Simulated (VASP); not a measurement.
# Si in VASP: single point with PBEsol

Aim: the single point of Si with PBEsol.

Everything below comes from runs of VASP 6.6.1. Logs are shortened: lines on timing, memory, paths and dates and some standing lists are left out, and cuts for length are marked.

### Step 1. The cell of the first run

The cell holds a slab with vacuum, 1 atom: a = 5.654 Å, b = 5.654 Å, c = 38.395 Å, α = 90.00°, β = 90.00°, γ = 120.00°.

### Step 2. Single point, PBEsol, collinear spin

File INCAR:

```
PREC = Accurate
ENCUT = 400
EDIFF = 1E-6
ISMEAR = 0
SIGMA = 0.1
LREAL = False
LASPH = True
NELM = 200
ALGO = Normal
ISIF = 2
LWAVE = False
LCHARG = False
ISPIN = 2
MAGMOM = 2
LORBIT = 11
LDIPOL = True
IDIPOL = 3
DIPOL = 0.5 0.5 0.732
GGA = PS
NBANDS = 12
GGA_COMPAT = False
NELMDL = -8
```

File KPOINTS:

```
Automatic mesh
0
Gamma
  6 6 1
```

File POSCAR:

```
Si
1.0
    5.6541540400      0.0000000000      0.0000000000
   -2.8270770200      4.8966410400      0.0000000000
    0.0000000000      0.0000000000     38.3954875961
Si
1
Direct
    0.5000000000      0.4999999998      0.7319338958
```

Potentials or basis: VASP PAW PBE potentials, release 64 (Si).

Started as:

```bash
cat potpaw_PBE.64/Si/POTCAR > POTCAR
mpirun -np 1 vasp_std > vasp.out
```

OUTCAR:

```text
PREC = Accurate
   ENCUT = 400
   EDIFF = 1E-6
   ISMEAR = 0
   LREAL = False
   LASPH = True
   NELM = 200
   ISIF = 2
   ISPIN = 2
   LORBIT = 11
   GGA = PS
   NELMDL = -8

 ion  position               nearest neighbor table
   1  0.500  0.500  0.732-

  LATTYP: Found a hexagonal cell.
 ALAT       =     5.6541540400
 C/A-ratio  =     6.7906688294

  Lattice vectors:

 A1 = (   5.6541540400,   0.0000000000,   0.0000000000)
 A2 = (  -2.8270770200,   4.8966410400,   0.0000000000)
 A3 = (   0.0000000000,   0.0000000000,  38.3954875961)

Analysis of symmetry for initial positions (statically):
=====================================================================
 Subroutine PRICEL returns:
 Original cell was already a primitive cell.

 Routine SETGRP: Setting up the symmetry group for a
 hexagonal supercell.

 Subroutine GETGRP returns: Found 24 space group operations
 (whereof  4 operations were pure point group operations)
 out of a pool of 24 trial point group operations.

The static configuration has the point symmetry C_2v.
 The point group associated with its full space group is D_6h.

Analysis of symmetry for dynamics (positions and initial velocities):
=====================================================================
 Subroutine PRICEL returns:
 Original cell was already a primitive cell.

 Routine SETGRP: Setting up the symmetry group for a
 hexagonal supercell.

 Subroutine GETGRP returns: Found 24 space group operations
 (whereof  4 operations were pure point group operations)
 out of a pool of 24 trial point group operations.

The dynamic configuration has the point symmetry C_2v.
 The point group associated with its full space group is D_6h.

Analysis of structural, dynamic, and magnetic symmetry:
=====================================================================
 Subroutine PRICEL returns:
 Original cell was already a primitive cell.

 Routine SETGRP: Setting up the symmetry group for a
 hexagonal supercell.

 Subroutine GETGRP returns: Found 24 space group operations
 (whereof  4 operations were pure point group operations)
 out of a pool of 24 trial point group operations.

The overall configuration has the point symmetry C_2v.
 The point group associated with its full space group is D_6h.

 Subroutine INISYM returns: Found 24 space group operations
 (whereof  4 operations are pure point group operations),
 and found     1 'primitive' translations

----------------------------------------------------------------------------------------

                                     Primitive cell

  volume of cell :    1063.0314

  direct lattice vectors                    reciprocal lattice vectors
     5.654154040  0.000000000  0.000000000     0.176861117  0.102110813  0.000000000
    -2.827077020  4.896641040  0.000000000     0.000000000  0.204221627  0.000000000
     0.000000000  0.000000000 38.395487596     0.000000000  0.000000000  0.026044727

  length of vectors
     5.654154040  5.654154044 38.395487596     0.204221627  0.204221627  0.026044727

  position of ions in fractional coordinates (direct lattice)
     0.500000000  0.500000000  0.731933896

  ion indices of the primitive-cell ions
   primitive index   ion index
                 1           1

----------------------------------------------------------------------------------------

 KPOINTS: Automatic mesh

Automatic generation of k-mesh.
 Grid dimensions read from file:
 generate k-points for:    6    6    1

 Generating k-lattice:

  Cartesian coordinates                     Fractional coordinates (reciprocal lattice)
     0.029476853  0.017018469  0.000000000     0.166666667  0.000000000  0.000000000
     0.000000000  0.034036938  0.000000000     0.000000000  0.166666667  0.000000000
     0.000000000  0.000000000  0.026044727     0.000000000  0.000000000  1.000000000

  Length of vectors
     0.034036938  0.034036938  0.026044727

  Shift w.r.t. Gamma in fractional coordinates (k-lattice)
     0.000000000  0.000000000  0.000000000

 Subroutine IBZKPT returns following result:
 ===========================================

 Found      7 irreducible k-points:

 Following reciprocal coordinates:
            Coordinates               Weight
  0.000000  0.000000  0.000000      1.000000
  0.166667  0.000000  0.000000      6.000000
  0.333333  0.000000  0.000000      6.000000
  0.500000  0.000000  0.000000      3.000000
  0.166667  0.166667  0.000000      6.000000
  0.333333  0.166667  0.000000     12.000000
  0.333333  0.333333  0.000000      2.000000
   k-points           NKPTS =      7   k-points in BZ     NKDIM =      7   number of bands    NBANDS=     12
   number of dos      NEDOS =    301   number of ions     NIONS =      1
   total plane-waves  NPLWV = 400000
   dimension x,y,z NGX =    40 NGY =   40 NGZ =  250
   dimension x,y,z NGXF=    80 NGYF=   80 NGZF=  500
   ions per type =               1
   NGX,Y,Z   is equivalent  to a cutoff of  11.76, 11.76, 10.82 a.u.
   NGXF,Y,Z  is equivalent  to a cutoff of  23.52, 23.52, 21.65 a.u.
 SYSTEM =  unknown system
   PREC   = accura    normal or accurate (medium, high low for compatibility)
   ISTART =      0    job   : 0-new  1-cont  2-samecut
   ICHARG =      2    charge: 1-file 2-atom 10-const
   ISPIN  =      2    spin polarized calculation?
   LNONCOLLINEAR =      F non collinear calculations
   LSORBIT =      F    spin-orbit coupling
   LASPH  =      T    aspherical Exc in radial PAW
   ENCUT  =  400.0 eV  29.40 Ry    5.42 a.u.   9.22  9.22 62.61*2*pi/ulx,y,z
   NELM   =    200;   NELMIN=  2; NELMDL= -8     # of ELM steps
   EDIFF  = 0.1E-05   stopping-criterion for ELM
   LREAL  =      F    real-space projection
   EDIFFG = 0.1E-04   stopping-criterion for IOM
   NSW    =      0    number of steps for IOM
   IBRION =     -1    ionic relax: 0-MD 1-quasi-New 2-CG
   NFREE  =      0    steps in history (QN), initial steepest desc. (CG)
   ISIF   =      2    stress and relaxation
   ISYM   =      2    0-nonsym 1-usesym 2-fastsym
   POTIM  = 0.5000    time-step for ionic-motion
   TEBEG  =    0.0;   TEEND  =   0.0 temperature during run
   PSTRESS=    0.0 pullay stress
   NELECT =       4.0000    total number of electrons
   NUPDOWN=      -1.0000    fix difference up-down
   EMIN   =  10.00;   EMAX   =-10.00  energy-range for DOS
   EFERMI =   0.00;   METHOD = LEGACY
   ISMEAR =     0;   SIGMA  =   0.10  broadening in eV -4-tet -1-fermi 0-gaus
   EFERMI_NEDOS =   21; number of points for ismear=-14 and -15
   IALGO  =     38    algorithm
   IMIX   =      4    mixing-type and parameters
     AMIX     =   0.40;   BMIX     =  1.00
     AMIX_MAG =   1.60;   BMIX_MAG =  1.00
  volume/ion in A,a.u.               =    1063.03      7173.69
  Fermi-wavevector in a.u.,A,eV,Ry     =   0.254632  0.481185  0.882166  0.064837
  Thomas-Fermi vector in A             =   1.075995
   LORBIT       =     11    0 simple, 1 ext, 2 COOP (PROOUT), +10 PAW based schemes
   GGA     = PS    functional components
   LHFCALC =     F    Hartree Fock is set to
   AEXX    =    0.0000 exact exchange contribution
   IVDW    =     0    specifies the selected vdW correction
   LEPSILON=     F    determine dielectric tensor
   LRPA    =     F    only Hartree local field effects (RPA)
 spin polarized calculation
 Gauss-broadening in eV      SIGMA  =   0.10
  energy-cutoff  :      400.00
  volume of cell :     1063.03
 maximum number of plane-waves:     19354
 NGX is ok and might be reduce to    40
   NGX = 19   NGY = 19   NGZ =125

 dipolmoment           0.000000      0.000000      0.000000 electrons x Angstroem

 number of electron       4.0000000 magnetization       2.0000000

 dipolmoment           0.000000      0.000000     -0.000000 electrons x Angstroem

 Free energy of the ion-electron system (eV)
  ---------------------------------------------------
  ext. energy  EPLUGINS =         0.00000000
  ---------------------------------------------------
  free energy    TOTEN  =        -0.96311484 eV

  energy without entropy =       -0.92696733  energy(sigma->0) =       -0.94504109

 E-fermi :  -4.4368     XC(G=0):  -0.5816

 val. band max:       -4.4601521287   @ k =   0.3333   0.1667   0.0000
 cond. band min:      -4.4111210097   @ k =   0.1667   0.0000   0.0000
 fundamental gap:      0.0490311190
 Fermi energy:        -4.4367725268

 spin component 1

 k-point     1 :       0.0000    0.0000    0.0000
  band No.  band energies     occupation
      1     -11.3213      1.00000
      2      -4.6075      0.99212
      3      -4.2354      0.00220
      4      -4.2354      0.00220
      5      -0.8220      0.00000
      6       0.0147      0.00000
      7       0.2230      0.00000
      8       0.3621      0.00000
      9       0.4285      0.00000
     10       0.7449      0.00000
     11       0.9494      0.00000
     12       1.3097      0.00000

 k-point     2 :       0.1667    0.0000    0.0000
  band No.  band energies     occupation
      1     -11.3058      1.00000
      2      -4.5765      0.97596
      3      -4.4111      0.35839
      4      -4.2698      0.00911
      5      -0.5355      0.00000
      6       0.1437      0.00000
      7       0.4090      0.00000
      8       0.5706      0.00000
      9       0.5916      0.00000
     10       0.9360      0.00000
     11       1.0892      0.00000
     12       1.4809      0.00000
[... 46 lines left out ...]
 k-point     6 :       0.3333    0.1667    0.0000
  band No.  band energies     occupation
      1     -11.2581      1.00000
      2      -4.7711      1.00000
      3      -4.4791      0.72540
      4      -4.4602      0.62954
      5       0.5542      0.00000
      6       0.6915      0.00000
      7       1.1611      0.00000
      8       1.4747      0.00000
      9       1.5018      0.00000
     10       1.6412      0.00000
     11       1.6809      0.00000
     12       1.8120      0.00000

 k-point     7 :       0.3333    0.3333    0.0000
  band No.  band energies     occupation
      1     -11.2500      1.00000
      2      -4.6665      0.99942
      3      -4.6665      0.99942
      4      -4.4625      0.64195
      5       1.1243      0.00000
      6       1.1243      0.00000
      7       1.2780      0.00000
      8       1.2780      0.00000
      9       1.3349      0.00000
     10       2.0512      0.00000
     11       2.3087      0.00000
     12       2.3412      0.00000
 Fermi energy:        -4.4367725268

 spin component 2

 k-point     1 :       0.0000    0.0000    0.0000
  band No.  band energies     occupation
      1      -9.6957      1.00000
      2      -2.9183      0.00000
      3      -2.6607      0.00000
      4      -2.6607      0.00000
      5      -0.2140      0.00000
      6       0.2362      0.00000
      7       0.3012      0.00000
      8       0.5359      0.00000
      9       0.5830      0.00000
     10       0.9743      0.00000
     11       1.1184      0.00000
     12       1.5720      0.00000

 k-point     2 :       0.1667    0.0000    0.0000
  band No.  band energies     occupation
      1      -9.6766      1.00000
      2      -2.9051      0.00000
      3      -2.8710      0.00000
      4      -2.7043      0.00000
      5       0.1002      0.00000
      6       0.4146      0.00000
      7       0.4698      0.00000
      8       0.7340      0.00000
      9       0.7383      0.00000
     10       1.1852      0.00000
     11       1.2601      0.00000
     12       1.7718      0.00000
[... 46 lines left out ...]
 k-point     6 :       0.3333    0.1667    0.0000
  band No.  band energies     occupation
      1      -9.6174      1.00000
      2      -3.3586      0.00000
      3      -2.9535      0.00000
      4      -2.7172      0.00000
      5       1.2294      0.00000
      6       1.3477      0.00000
      7       1.4620      0.00000
      8       1.6068      0.00000
      9       1.7388      0.00000
     10       1.9624      0.00000
     11       2.0196      0.00000
     12       2.3211      0.00000

 k-point     7 :       0.3333    0.3333    0.0000
  band No.  band energies     occupation
      1      -9.6073      1.00000
      2      -3.2237      0.00000
      3      -3.2237      0.00000
      4      -2.6905      0.00000
      5       1.8633      0.00000
      6       1.8633      0.00000
      7       1.9823      0.00000
      8       1.9823      0.00000
      9       2.1045      0.00000
     10       2.3284      0.00000
     11       2.3284      0.00000
     12       2.3398      0.00000

------------------------ aborting loop because EDIFF is reached ----------------------------------------

 vacuum level on the upper side and lower side of the slab       (xc-potential included)         0.001         0.001

  FORCE on cell =-STRESS in cart. coord.  units (eV):
  Direction    XX          YY          ZZ          XY          YZ          ZX
  --------------------------------------------------------------------------------------
  -------------------------------------------------------------------------------------
  Total       -0.4501080     -0.4501080     -0.0000943      0.0000000      0.0000000      0.0000000
  in kB       -0.6783928     -0.6783928     -0.0001422      0.0000000      0.0000000      0.0000000
  external PRESSURE =      -0.4523093 kB  Pullay stress =       0.0000000 kB

 VOLUME and BASIS-vectors are now :
 -----------------------------------------------------------------------------
  energy-cutoff  :      400.00
  volume of cell :     1063.03
      direct lattice vectors                 reciprocal lattice vectors
     5.654154040  0.000000000  0.000000000     0.176861117  0.102110813  0.000000000
    -2.827077020  4.896641040  0.000000000     0.000000000  0.204221627  0.000000000
     0.000000000  0.000000000 38.395487596     0.000000000  0.000000000  0.026044727

 POSITION                                       TOTAL-FORCE (eV/Angst)
 -----------------------------------------------------------------------------------
      1.41354      2.44832     28.10296        -0.000000      0.000000      0.000000
 -----------------------------------------------------------------------------------
    total drift:                                0.000000      0.000000     -0.000000

  FREE ENERGIE OF THE ION-ELECTRON SYSTEM (eV)
  ---------------------------------------------------
  free  energy   TOTEN  =        -0.9631148431 eV

  energy  without entropy=       -0.9269673286  energy(sigma->0) =       -0.94504109

 vacuum level on the upper side and lower side of the slab         0.236         0.237

 total charge

# of ion       s       p       d       tot
------------------------------------------
    1        0.950   0.555   0.000   1.505

 magnetization (x)

# of ion       s       p       d       tot
------------------------------------------
    1        0.004   0.555   0.000   0.559
```

Wall time 10 min (1 thread of Intel Xeon 8259CL, shared host); peak memory 1.1 GiB.

Results:

* Free energy: -0.9631 eV
* Band gap on the k mesh: zero (filled and empty bands overlap)
* Net moment: 2.00 μB per cell
* Site moments: Si +0.56 μB
* Valence electrons inside the program's atomic spheres: Si 1.50

Levels at points of the mesh, in eV from the Fermi level:
Spin up:
```tsv
k point	band 1	band 2	band 3	band 4	band 5	band 6	band 7
(0.00, 0.00, 0.00)	-6.88	-0.17	0.20	0.20	3.61	4.45	4.66
(0.50, 0.00, 0.00)	-6.82	-0.40	-0.04	0.07	4.82	5.08	5.71
```
Spin down:
```tsv
k point	band 1	band 2	band 3	band 4
(0.00, 0.00, 0.00)	-5.26	1.52	1.78	1.78
(0.50, 0.00, 0.00)	-5.18	0.99	1.61	1.72
```

Caveat: the PAW data sets were made with another functional, which shifts forces and pressure a little.
